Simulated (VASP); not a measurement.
# Be3Cl (R-3m) in VASP: further runs, part 2 of 2

VASP 6.6.1. Earlier steps stand in the parts before.

### 4 Single point, PBE

This run uses another cell than the first one, of 11.79 Å³/atom.

Input file INCAR:

```
  PREC = Accurate
  ENCUT = 600
  EDIFF = 1E-6
  ISMEAR = 0
  SIGMA = 0.2
  LREAL = False
  LASPH = True
  NELM = 120
  ALGO = Normal
  ISIF = 2
  LWAVE = False
  LCHARG = False
  GGA = PE
  NBANDS = 14
  GGA_COMPAT = False
```

Input file KPOINTS:

```
Automatic mesh
0
Gamma
  5 5 5
```

Input file POSCAR:

```
Be3Cl
1.0
    3.8317440588      2.2122584638      0.9268540105
   -3.8317440588      2.2122584638      0.9268540105
    0.0000000000     -4.4245169276      0.9268540105
Be Cl
3 1
Direct
    0.5000000000      0.0000000000      0.5000000000
    0.5000000000      0.5000000000      0.0000000000
    0.0000000000      0.5000000000      0.5000000000
    0.5000000000      0.5000000000      0.5000000000
```

Potentials or basis: VASP PAW PBE potentials, release 64 (Be, Cl).

Launch:

```sh
$ cat potpaw_PBE.64/Be/POTCAR potpaw_PBE.64/Cl/POTCAR > POTCAR
$ mpirun -np 1 vasp_std > vasp.out
```

OUTCAR:

```text
PREC = Accurate
   ENCUT = 600
   EDIFF = 1E-6
   ISMEAR = 0
   LREAL = False
   LASPH = True
   NELM = 120
   ISIF = 2
   GGA = PE

 ion  position               nearest neighbor table
   1  0.500  0.000  0.500-   4 2.26   4 2.26
   2  0.500  0.500  0.000-   4 2.26   4 2.26
   3  0.000  0.500  0.500-   4 2.26   4 2.26
   4  0.500  0.500  0.500-   2 2.26   2 2.26   3 2.26   1 2.26   1 2.26   3 2.26

  LATTYP: Found a trigonal (rhomboedric) cell.
 ALAT       =     4.5205539926
 COS(alpha) =    -0.4369433921

  Lattice vectors:

 A1 = (   3.8317440588,   2.2122584638,   0.9268540105)
 A2 = (  -3.8317440588,   2.2122584638,   0.9268540105)
 A3 = (   0.0000000000,  -4.4245169276,   0.9268540105)

Analysis of symmetry for initial positions (statically):
=====================================================================
 Subroutine PRICEL returns:
 Original cell was already a primitive cell.

 Routine SETGRP: Setting up the symmetry group for a
 trigonal (rhombohedral) supercell.

 Subroutine GETGRP returns: Found 12 space group operations
 (whereof 12 operations were pure point group operations)
 out of a pool of 12 trial point group operations.

The static configuration has the point symmetry D_3d.

Analysis of symmetry for dynamics (positions and initial velocities):
=====================================================================
 Subroutine PRICEL returns:
 Original cell was already a primitive cell.

 Routine SETGRP: Setting up the symmetry group for a
 trigonal (rhombohedral) supercell.

 Subroutine GETGRP returns: Found 12 space group operations
 (whereof 12 operations were pure point group operations)
 out of a pool of 12 trial point group operations.

The dynamic configuration has the point symmetry D_3d.

 Subroutine INISYM returns: Found 12 space group operations
 (whereof 12 operations are pure point group operations),
 and found     1 'primitive' translations

----------------------------------------------------------------------------------------

                                     Primitive cell

  volume of cell :      47.1406

  direct lattice vectors                    reciprocal lattice vectors
     3.831744059  2.212258464  0.926854011     0.130488882  0.075337791  0.359639522
    -3.831744059  2.212258464  0.926854011    -0.130488882  0.075337791  0.359639522
     0.000000000 -4.424516928  0.926854011     0.000000000 -0.150675583  0.359639522

  length of vectors
     4.520553993  4.520553993  4.520553993     0.389927836  0.389927836  0.389927836

  position of ions in fractional coordinates (direct lattice)
     0.500000000  1.000000000  0.500000000
     0.500000000  0.500000000  1.000000000
     1.000000000  0.500000000  0.500000000
     0.500000000  0.500000000  0.500000000

  ion indices of the primitive-cell ions
   primitive index   ion index
                 1           1
                 2           2
                 3           3
                 4           4

[... 45 lines left out ...]
  0.400000  0.400000  0.400000      2.000000
 -0.400000  0.400000  0.400000      6.000000
   k-points           NKPTS =     19   k-points in BZ     NKDIM =     19   number of bands    NBANDS=     14
   number of dos      NEDOS =    301   number of ions     NIONS =      4
   total plane-waves  NPLWV =  46656
   dimension x,y,z NGX =    36 NGY =   36 NGZ =   36
   dimension x,y,z NGXF=    72 NGYF=   72 NGZF=   72
   ions per type =               3   1
   NGX,Y,Z   is equivalent  to a cutoff of  13.24, 13.24, 13.24 a.u.
   NGXF,Y,Z  is equivalent  to a cutoff of  26.48, 26.48, 26.48 a.u.
 SYSTEM =  unknown system
   PREC   = accura    normal or accurate (medium, high low for compatibility)
   ISTART =      0    job   : 0-new  1-cont  2-samecut
   ICHARG =      2    charge: 1-file 2-atom 10-const
   ISPIN  =      1    spin polarized calculation?
   LNONCOLLINEAR =      F non collinear calculations
   LSORBIT =      F    spin-orbit coupling
   LASPH  =      T    aspherical Exc in radial PAW
   ENCUT  =  600.0 eV  44.10 Ry    6.64 a.u.   9.03  9.03  9.03*2*pi/ulx,y,z
   NELM   =    120;   NELMIN=  2; NELMDL= -5     # of ELM steps
   EDIFF  = 0.1E-05   stopping-criterion for ELM
   LREAL  =      F    real-space projection
   EDIFFG = 0.1E-04   stopping-criterion for IOM
   NSW    =      0    number of steps for IOM
   IBRION =     -1    ionic relax: 0-MD 1-quasi-New 2-CG
   NFREE  =      0    steps in history (QN), initial steepest desc. (CG)
   ISIF   =      2    stress and relaxation
   ISYM   =      2    0-nonsym 1-usesym 2-fastsym
   POTIM  = 0.5000    time-step for ionic-motion
   TEBEG  =    0.0;   TEEND  =   0.0 temperature during run
   PSTRESS=    0.0 pullay stress
   NELECT =      13.0000    total number of electrons
   NUPDOWN=      -1.0000    fix difference up-down
   EMIN   =  10.00;   EMAX   =-10.00  energy-range for DOS
   EFERMI =   0.00;   METHOD = LEGACY
   ISMEAR =     0;   SIGMA  =   0.20  broadening in eV -4-tet -1-fermi 0-gaus
   EFERMI_NEDOS =   21; number of points for ismear=-14 and -15
   IALGO  =     38    algorithm
   IMIX   =      4    mixing-type and parameters
     AMIX     =   0.40;   BMIX     =  1.00
     AMIX_MAG =   1.60;   BMIX_MAG =  1.00
  volume/ion in A,a.u.               =      11.79        79.53
  Fermi-wavevector in a.u.,A,eV,Ry     =   1.065592  2.013677 15.449230  1.135486
  Thomas-Fermi vector in A             =   2.201149
   LORBIT       =      0    0 simple, 1 ext, 2 COOP (PROOUT), +10 PAW based schemes
   GGA     = PE    functional components
   LHFCALC =     F    Hartree Fock is set to
   AEXX    =    0.0000 exact exchange contribution
   IVDW    =     0    specifies the selected vdW correction
   LEPSILON=     F    determine dielectric tensor
   LRPA    =     F    only Hartree local field effects (RPA)
 non-spin polarized calculation
 Gauss-broadening in eV      SIGMA  =   0.20
  energy-cutoff  :      600.00
  volume of cell :       47.14
 maximum number of plane-waves:      1594
   NGX = 19   NGY = 19   NGZ = 19

 number of electron      13.0000001 magnetization

 Free energy of the ion-electron system (eV)
  ---------------------------------------------------
  ext. energy  EPLUGINS =         0.00000000
  ---------------------------------------------------
  free energy    TOTEN  =       -10.67661645 eV

  energy without entropy =      -10.65514667  energy(sigma->0) =      -10.66588156

 E-fermi :   7.0240     XC(G=0): -10.1162

 val. band max:        7.0193329992   @ k =   0.2000   0.0000   0.0000
 cond. band min:       7.0743705757   @ k =  -0.2000   0.2000   0.0000
 fundamental gap:      0.0550375765
 Fermi energy:         7.0239796009

 k-point     1 :       0.0000    0.0000    0.0000
  band No.  band energies     occupation
      1     -12.7656      2.00000
      2      -2.1020      2.00000
      3      -2.1020      2.00000
      4       0.3678      2.00000
      5       3.4218      2.00000
      6       3.6563      2.00000
      7       6.5934      1.99767
      8       6.5934      1.99767
      9      13.1278      0.00000
     10      13.1278      0.00000
     11      13.6209      0.00000
     12      13.6783      0.00000
     13      13.6783      0.00000
     14      16.8373      0.00000
[... 292 lines left out ...]
      1     -11.5690      2.00000
      2      -1.6325      2.00000
      3      -1.3582      2.00000
      4      -1.1493      2.00000
      5       3.0596      2.00000
      6       3.4349      2.00000
      7       7.2765      0.07421
      8       7.3232      0.03438
      9       8.7211      0.00000
     10       9.9937      0.00000
     11      10.6801      0.00000
     12      13.0920      0.00000
     13      14.3003      0.00000
     14      14.8843      0.00000

------------------------ aborting loop because EDIFF is reached ----------------------------------------

  FORCE on cell =-STRESS in cart. coord.  units (eV):
  Direction    XX          YY          ZZ          XY          YZ          ZX
  --------------------------------------------------------------------------------------
  -------------------------------------------------------------------------------------
  Total        0.0719611      0.0719611     -0.0291654     -0.0000000      0.0000000      0.0000000
  in kB        2.4457572      2.4457572     -0.9912524     -0.0000000      0.0000000      0.0000000
  external PRESSURE =       1.3000873 kB  Pullay stress =       0.0000000 kB

 VOLUME and BASIS-vectors are now :
 -----------------------------------------------------------------------------
  energy-cutoff  :      600.00
  volume of cell :       47.14
      direct lattice vectors                 reciprocal lattice vectors
     3.831744059  2.212258464  0.926854011     0.130488882  0.075337791  0.359639522
    -3.831744059  2.212258464  0.926854011    -0.130488882  0.075337791  0.359639522
     0.000000000 -4.424516928  0.926854011     0.000000000 -0.150675583  0.359639522

 POSITION                                       TOTAL-FORCE (eV/Angst)
 -----------------------------------------------------------------------------------
      1.91587     -1.10613      0.92685        -0.000000      0.000000      0.000000
      0.00000      2.21226      0.92685         0.000000      0.000000     -0.000000
     -1.91587     -1.10613      0.92685        -0.000000      0.000000      0.000000
      0.00000      0.00000      1.39028        -0.000000     -0.000000     -0.000000
 -----------------------------------------------------------------------------------
    total drift:                               -0.000000     -0.000000      0.000000

  FREE ENERGIE OF THE ION-ELECTRON SYSTEM (eV)
  ---------------------------------------------------
  free  energy   TOTEN  =       -10.6766164491 eV

  energy  without entropy=      -10.6551466687  energy(sigma->0) =      -10.66588156
```

OSZICAR:

```text
N       E                     dE             d eps       ncg     rms          rms(c)
DAV:   1     0.372297630254E+02    0.37230E+02   -0.56002E+03   532   0.842E+02
DAV:   2    -0.770447413504E+01   -0.44934E+02   -0.41409E+02   710   0.157E+02
DAV:   3    -0.108746045096E+02   -0.31701E+01   -0.31210E+01   712   0.395E+01
DAV:   4    -0.109188365686E+02   -0.44232E-01   -0.44187E-01   660   0.520E+00
DAV:   5    -0.109196277969E+02   -0.79123E-03   -0.79116E-03   772   0.667E-01    0.129E+01
DAV:   6    -0.107264153993E+02    0.19321E+00   -0.18171E-01   682   0.278E+00    0.809E+00
DAV:   7    -0.106798082428E+02    0.46607E-01   -0.15344E-01   726   0.228E+00    0.161E+00
DAV:   8    -0.106767607692E+02    0.30475E-02   -0.20298E-02   640   0.997E-01    0.359E-01
DAV:   9    -0.106766194223E+02    0.14135E-03   -0.14733E-03   712   0.254E-01    0.615E-02
DAV:  10    -0.106766157490E+02    0.36733E-05   -0.29328E-05   664   0.432E-02    0.410E-02
DAV:  11    -0.106766164491E+02   -0.70012E-06   -0.78949E-06   706   0.213E-02
   1 F= -.10676616E+02 E0= -.10665882E+02  d E =-.214698E-01
```

Run time: 13 s. Hardware: 1 thread of Intel Xeon 8481C, shared host; peak memory 0.19 GiB.

What came out:

```yaml
Free_energy: -10.6766 eV
Pressure: 0.1 GPa
Band_gap_on_the_k_mesh: zero (an odd number of electrons rules out a gap without spin polarisation)
```

Caveat: the k points lie up to 0.49 Å⁻¹ apart, too coarse for converged energies and pressures of a metal.

### 5 Overview

| cell | k mesh | smearing | gap on the mesh (eV) | pressure (GPa) | largest force (eV/Å) |
| --- | --- | --- | --- | --- | --- |
| a = 5.372 Å, angles 40.4°, 4 atoms, atomic positions A | 6 × 6 × 6 | gaussian 0.1 eV | none | 0.1 | 0.01 |
| a = 5.372 Å, angles 40.4°, 4 atoms, atomic positions A | 6 × 6 × 6 | gaussian 0.2 eV | none | 0.1 | 0.01 |
| a = 4.521 Å, angles 115.9°, 4 atoms, atomic positions B | 5 × 5 × 5 | gaussian 0.2 eV | none | 0.1 | - |

Alike in all rows: task single point; level PBE; potentials or basis VASP PAW PBE potentials, release 64 (Be, Cl); no spin polarisation; cutoff (eV) 600.

Caveats: some runs use coarse meshes.

Total energies depend on the potentials used, so only differences within one code and one set of settings carry meaning.

The gap in the log of VASP goes by the Fermi energy; the results here count the filled bands.